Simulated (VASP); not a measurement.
Write the native input for VASP 6.6.1 that does the following.

```yaml
Task: relaxation of cell and atoms
Functional: r2SCAN
Potentials_or_basis: VASP PAW PBE potentials, release 64 (Sr_sv, O)
Cutoff: 600 eV
k_mesh: 6 × 6 × 6
Occupations: gaussian, width 0.02 eV
Spin: no spin polarisation
Dipole_correction: no
Further_INCAR_settings: ALGO = Normal; EDIFF = 1e-06; IBRION = 2; EDIFFG = -0.01; NSW = 65; ISIF = 3
```

Crystal: SrO.

```
Sr O
1.0
     3.64863    0.00000    0.00000
    -1.82431    3.15980    0.00000
     0.00000    0.00000    5.95812
Sr O
2 2
Cartesian
  0.0000 0.0000 0.0000
  0.0000 2.1065 2.9791
  1.8243 1.0533 1.4895
  1.8243 1.0533 4.4686
```

These files were run (other wordings do the same):

POSCAR

```
SrO
1.0
    3.6486256868      0.0000000000      0.0000000000
   -1.8243128434      3.1598025336      0.0000000000
    0.0000000000      0.0000000000      5.9581186232
Sr O
2 2
Direct
    0.0000000000      0.0000000000      0.0000000000
    0.3333333333      0.6666666667      0.5000000000
    0.6666666667      0.3333333333      0.2500000000
    0.6666666667      0.3333333333      0.7500000000
```

INCAR.step1

```
SYSTEM = SrO
PREC     = Accurate       ! precision mode
ENCUT    = 600            ! plane-wave cutoff, eV
ISMEAR   = 0              ! smearing method
SIGMA    = 0.02           ! smearing width, eV
LREAL    = .False.        ! projectors in reciprocal space
LASPH    = .True.         ! aspherical terms in the spheres
NELM     = 100            ! most SCF steps
GGA      = PE             ! functional
ALGO     = Normal         ! electronic algorithm
EDIFF    = 1E-4           ! SCF threshold, eV
LWAVE    = .True.         ! write WAVECAR
LCHARG   = .False.        ! write CHGCAR
```

INCAR.step2

```
SYSTEM = SrO
PREC     = Accurate       ! precision mode
ENCUT    = 600            ! plane-wave cutoff, eV
EDIFF    = 1E-6           ! SCF threshold, eV
ISMEAR   = 0              ! smearing method
SIGMA    = 0.02           ! smearing width, eV
LREAL    = .False.        ! projectors in reciprocal space
LASPH    = .True.         ! aspherical terms in the spheres
NELM     = 100            ! most SCF steps
ALGO     = Normal         ! electronic algorithm
ISIF     = 3              ! what is computed and relaxed
LWAVE    = .False.        ! write WAVECAR
LCHARG   = .False.        ! write CHGCAR
METAGGA  = R2SCAN         ! meta-GGA
LMIXTAU  = .True.       
IBRION   = 2              ! ionic algorithm
NSW      = 65             ! ionic steps
EDIFFG   = -0.01          ! ionic threshold
ISTART   = 1
```

KPOINTS

```
Automatic mesh
0
Gamma
  6 6 6
  0 0 0
```

Potentials or basis: VASP PAW PBE potentials, release 64 (Sr_sv, O).

Launch:

```bash
$ cat potpaw_PBE.64/Sr_sv/POTCAR potpaw_PBE.64/O/POTCAR > POTCAR
$ cp INCAR.step1 INCAR
$ mpirun -np 1 vasp_std > vasp.out
$ cp INCAR.step2 INCAR
$ mpirun -np 1 vasp_std > vasp.out
```

Results of the run:

* Relaxed volume: 17.00 Å³/atom
* Relaxed cell: a = 3.554 Å, b = 3.554 Å, c = 6.218 Å, α = 90.00°, β = 90.00°, γ = 120.00°
* Space group after relaxing (to 0.1 Å): P6_3/mmc (No. 194)
* Energy gained by relaxing: 30.9 meV/atom
* Ionic steps: 7
* Pressure after relaxing: 0.0 GPa
* Band gap on the k mesh: 3.49 eV (least direct gap 3.67 eV)

Caveat: the PAW data sets were made with another functional, which shifts forces and pressure a little.

Run time: 16 min on 1 thread of Intel(R) Xeon(R) 6975P-C (Granite Rapids) (shared host), peak memory 0.24 GiB.
